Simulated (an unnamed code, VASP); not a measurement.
**One calculation of NaGa3, two programs**

File INCAR:

```
SYSTEM = NaGa3
ALGO     = Normal         ! electronic algorithm
EDIFF    = 1E-6           ! SCF threshold, eV
ENCUT    = 520            ! plane-wave cutoff, eV
ISIF     = 2              ! what is computed and relaxed
ISMEAR   = 1              ! smearing method
LASPH    = .True.         ! aspherical terms in the spheres
LCHARG   = .False.        ! write CHGCAR
LREAL    = .False.        ! projectors in reciprocal space
LWAVE    = .False.        ! write WAVECAR
NBANDS   = 31             ! bands
NELM     = 80             ! most SCF steps
PREC     = Accurate       ! precision mode
SIGMA    = 0.1            ! smearing width, eV
```

The input KPOINTS:

```
k-points
0
Gamma
  4 4 4
  0 0 0
```

POSCAR

```
NaGa3
1.0
    4.2385321404      0.0008984975      0.0234208347
    0.0008984975      4.2612142105     -0.0635237728
    0.0234208347     -0.0635237728      4.2923221903
Na Ga
1 3
Direct
    0.0016500000      0.0021600000      0.9996700000
    0.9969000000      0.5002300000      0.5100200000
    0.5013800000      0.0047400000      0.5068800000
    0.4916200000      0.4950400000      0.9987700000
```

Input for the unnamed code:

```yaml
crystal:
  lattice:
    - [4.238532140408764, 0.0008984974930323222, 0.023420834651709202]
    - [0.0008984974930323222, 4.261214210455091, -0.06352377275738519]
    - [0.023420834651709202, -0.06352377275738519, 4.292322190324966]
  atoms:
    - { symbol: Na, position: [0.00165, 0.00216, 0.99967] }
    - { symbol: Ga, position: [0.9969, 0.50023, 0.51002] }
    - { symbol: Ga, position: [0.50138, 0.00474, 0.50688] }
    - { symbol: Ga, position: [0.49162, 0.49504, 0.99877] }
basis:
  ecutwfc: 540.0
  xc_grid: 2
kpoints:
  mp_grid:
    grid: [4, 4, 4]
hamiltonian:
  xc: lda
scf:
  convergence:
    dr2_threshold: 1.0e-09
  occupations:
    method: cold
output:
  forces: true
  stress: true
```

Alike in both runs: task single point; functional LDA; k mesh 4 × 4 × 4; no spin polarisation.

```csv
,VASP,unnamed code
version,VASP 6.6.1,unnamed code
potentials or method,"VASP PAW LDA potentials, release 64 (Na_pv, Ga_d), cutoff 520 eV","plane waves, PAW"
occupations,"methfessel-paxton of order 1, width 0.1 eV",cold
valence electrons in the cell,46,48
```

VASP gave:

```
pressure (GPa)                                                : -2.3
traceless stress, the component that is largest in VASP (GPa) : 0.92
rms of the force components (eV/Å)                            : 0.084
```

Task: Estimate the unnamed code's values.

Result: Pressure (GPa): -2.4; traceless stress, the component that is largest in VASP (GPa): 0.89; rms of the force components (eV/Å): 0.083.

LDA's correlation is that of Perdew and Zunger in VASP and of Perdew and Wang (1992) in the unnamed code. Atom by atom the forces differ by 0.001 eV/Å (rms over components). VASP's potentials hold 46 valence electrons a cell and the unnamed code's 48, so a difference there can come from the potentials and not from the codes. The unnamed code's warnings: stress scf threshold loose.

The k mesh is coarse, so the values compare programs but aren't converged.
